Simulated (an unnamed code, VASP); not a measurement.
## Two plane-wave programs on PbSe

```
CELL_PARAMETERS angstrom
0.00000 3.08870 3.08870
3.08870 0.00000 3.08870
3.08870 3.08870 0.00000
ATOMIC_POSITIONS crystal
Pb 0.00000 0.00000 0.00000
Se 0.50000 0.50000 0.50000
```

Alike in both runs: task single point; functional PBE0; k mesh 6 × 6 × 6; no spin polarisation.

```csv
,VASP,unnamed code
version,VASP 6.6.1,unnamed code
potentials or method,"VASP PAW PBE potentials, release 64 (Pb_d, Se)","plane waves, PAW"
plane-wave cutoff (eV),520,420
occupations,"gaussian, width 0.01 eV",fixed
valence electrons in the cell,20,30
```

VASP gave:

```
gap on the k mesh at the Fermi level (eV) : 1.39
pressure (GPa)                            : -0.3
```

Which values does the unnamed code return?

gap on the k mesh at the Fermi level (eV): 1.34; pressure (GPa): -0.1.

VASP's potentials hold 20 valence electrons a cell and the unnamed code's 30, so a difference there can come from the potentials and not from the codes. The unnamed code's warnings: stress exchange threshold loose, stress scf threshold loose.

Neither program's run includes spin-orbit coupling.

Run times:

- unnamed code: 48 s of wall time on 4 threads of an Arm Neoverse V1, started by `dft run input.yaml --threads 4 --pin off --max-ram 7372MiB --backend cpu --events-out ev --progress --plain --runs-dir out`.

Each run was timed once on a host shared with other jobs, which can slow it. A run may also have computed things that aren't shown. The unnamed code was a development build.
